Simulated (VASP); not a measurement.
Crystal: ZrC.

```
Zr C
1.0
     0.00000    2.36500    2.36500
     2.36500    0.00000    2.36500
     2.36500    2.36500    0.00000
Zr C
1 1
Direct
  0.50000 0.50000 0.50000
  0.00000 0.00000 0.00000
```

Program: VASP 6.6.1. Alike in all runs: task single point; potentials or basis VASP PAW PBE potentials, release 64 (Zr_sv, C); no spin polarisation; cell as given.

Order these runs on this cell by their pressure, lowest first.
A. level r2SCAN-based global hybrid with 15 % exact exchange; k mesh 6 × 6 × 6; cutoff (eV) 580; smearing fermi-dirac 0.05 eV; grid for exact exchange (PRECFOCK) Normal; share of exact exchange 0.15
B. level r2SCAN; k mesh 6 × 6 × 6; cutoff (eV) 660; smearing fermi-dirac 0.05 eV
C. level RPBE; k mesh 10 × 10 × 10; cutoff (eV) 600; smearing gaussian 0.05 eV

A (-4.1 GPa), B (-2.5 GPa), C (0.4 GPa).

Caveats: some runs use coarse meshes; the PAW data sets were made with another functional, which shifts forces and pressure a little.

Cost: 3 timed runs behind this (inputs of 2 atoms) took 22 s to 34 min of wall time each, on one MPI rank of AMD EPYC 7R13 (Zen 3) or virtual AMD Turin. Of these: RPBE single point, 22 s; r2SCAN single point, 81 s. This isn't a like-for-like benchmark. The hosts were shared with other jobs, which can slow a run.
